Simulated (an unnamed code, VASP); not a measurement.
# InSe: VASP beside the unnamed code

```
In Se
1.0
     2.06015    1.18943    7.39652
    -2.06015    1.18943    7.39652
     0.00000   -2.37886    7.39652
In Se
2 2
Cartesian
  0.0000 0.0000 0.0000
  0.0000 0.0000 11.0948
  0.0000 0.0000 5.2598
  0.0000 0.0000 16.9297
```

Change from the starting cell: the structure that the rattled cell fell into.

Alike in both runs: task single point; functional PBE; k mesh 6 × 6 × 6; occupations gaussian, width 0.1 eV; no spin polarisation.

|  | VASP | unnamed code |
| --- | --- | --- |
| version | VASP 6.6.1 | unnamed code |
| potentials or method | VASP PAW PBE potentials, release 64 (In_d, Se) | scalar-relativistic, plane waves, PAW |
| plane-wave cutoff (eV) | 520 | 420 |
| valence electrons in the cell | 38 | 58 |

|  | VASP | unnamed code | unnamed code less VASP |
| --- | --- | --- | --- |
| gap on the k mesh at the Fermi level (eV) | none | none | - |
| pressure (GPa) | -0.2 | -0.2 | -0.01 |
| traceless stress, the component that is largest in VASP (GPa) | -0.08 | -0.08 | +0.002 |
| rms of the force components (eV/Å) | 0.018 | 0.020 | +0.0019 |

Atom by atom the forces differ by 0.002 eV/Å (rms over components). A gap of «none» marks a metal or a gap that the smearing closes. VASP's potentials hold 38 valence electrons a cell and the unnamed code's 58, so a difference there can come from the potentials and not from the codes.

Run times:

- unnamed code: 9.9 s of wall time on 1 thread of an Intel Xeon Platinum 8259CL (Skylake/Cascade Lake), started by `dft run input.yaml --threads 1 --pin off --max-ram 3072MiB --backend cpu --events-out ev --progress --plain --runs-dir out`.

Each run was timed once on a shared host, so it is rough. A run may also have computed things that aren't shown. The unnamed code was a development build.
